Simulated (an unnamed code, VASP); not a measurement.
One calculation of TaN, two programs

Contents of INCAR:

```
ALGO = Fast ; EDIFF = 1E-6
ENCUT = 520 ; GGA = PS
ISIF = 2 ; ISMEAR = 0
LASPH = T ; LCHARG = F
LREAL = F ; LWAVE = F
NBANDS = 24 ; NELM = 100
PREC = Accurate ; SIGMA = 0.15
```

Contents of KPOINTS:

```
k-points
0
Gamma
  15 15 8
```

The input POSCAR:

```
TaN
1.0
    2.8878384977      0.0000000000      0.0000000000
   -1.4439192489      2.9064995823      0.0000000000
    0.0000000000      0.0000000000      6.0516298700
Ta N
2 2
Direct
    0.3333333333      0.6666666667      0.0301041378
    0.6666666667      0.3333333333      0.5301041378
    0.3333333333      0.6666666667      0.3548958622
    0.6666666667      0.3333333333      0.8548958622
```

Input for the unnamed code:

```yaml
crystal:
  lattice:
    - [2.8878384977, 0.0, 0.0]
    - [-1.4439192489, 2.9064995823, 0.0]
    - [0.0, 0.0, 6.05162987]
  atoms:
    - { symbol: Ta, position: [0.3333333333, 0.6666666667, 0.0301041378] }
    - { symbol: Ta, position: [0.6666666667, 0.3333333333, 0.5301041378] }
    - { symbol: "N", position: [0.3333333333, 0.6666666667, 0.3548958622] }
    - { symbol: "N", position: [0.6666666667, 0.3333333333, 0.8548958622] }
basis:
  ecutwfc: 520.0
kpoints:
  mp_grid: { grid: [15, 15, 8] }
hamiltonian:
  xc: pbesol
  pseudopotentials: { kind: paw, paw: { folder: soft_1 } }
scf:
  occupations: { method: gaussian, width: 0.15 }
output:
  forces: true
  stress: true
  eigenvalues: true
```

Change from the starting cell: strain +e along x and -e along y -0.0750, strain +e along z and -e/2 along x and y +0.0000.

Alike in both runs: task single point; functional PBEsol; k mesh 15 × 15 × 8; occupations gaussian, width 0.15 eV; no spin polarisation.

|  | VASP | unnamed code |
| --- | --- | --- |
| version | VASP 6.6.1 | unnamed code |
| potentials or method | VASP PAW PBE potentials, release 64 (Ta_pv, N) | scalar-relativistic, plane waves, PAW |
| plane-wave cutoff (eV) | 520 | 520 |
| valence electrons in the cell | 32 | 36 |

|  | VASP | unnamed code | unnamed code less VASP |
| --- | --- | --- | --- |
| gap on the k mesh at the Fermi level (eV) | none | none | - |
| pressure (GPa) | 5.0 | 4.2 | -0.88 |
| traceless stress, the component that is largest in VASP (GPa) | 21.09 | 21.15 | +0.058 |
| rms of the force components (eV/Å) | 0.682 | 0.664 | -0.0179 |

VASP's potentials were made for PBE, not for PBEsol, and the unnamed code warns of the same on its side. Atom by atom the forces differ by 0.022 eV/Å (rms over components). A gap of «none» marks a metal or a gap that the smearing closes. VASP's potentials hold 32 valence electrons a cell and the unnamed code's 36, so a difference there can come from the potentials and not from the codes.

Neither program's run includes spin-orbit coupling.

Run times:

|  | unnamed code | VASP |
| --- | --- | --- |
| wall time | 36 s | not given |
| run on | 2 threads | 1 core |
| processor | Arm Neoverse N1 | virtual AMD Turin |
| launch command | `dft run input.yaml --threads 2 --pin off --max-ram 4096MiB --backend cpu --events-out ev --progress --plain --runs-dir out` | `mpirun -np 1 vasp_std > vasp.out` |

Each run was timed once on a host shared with other jobs, which can slow it. A time includes anything else that the run computed. The unnamed code was a development build.
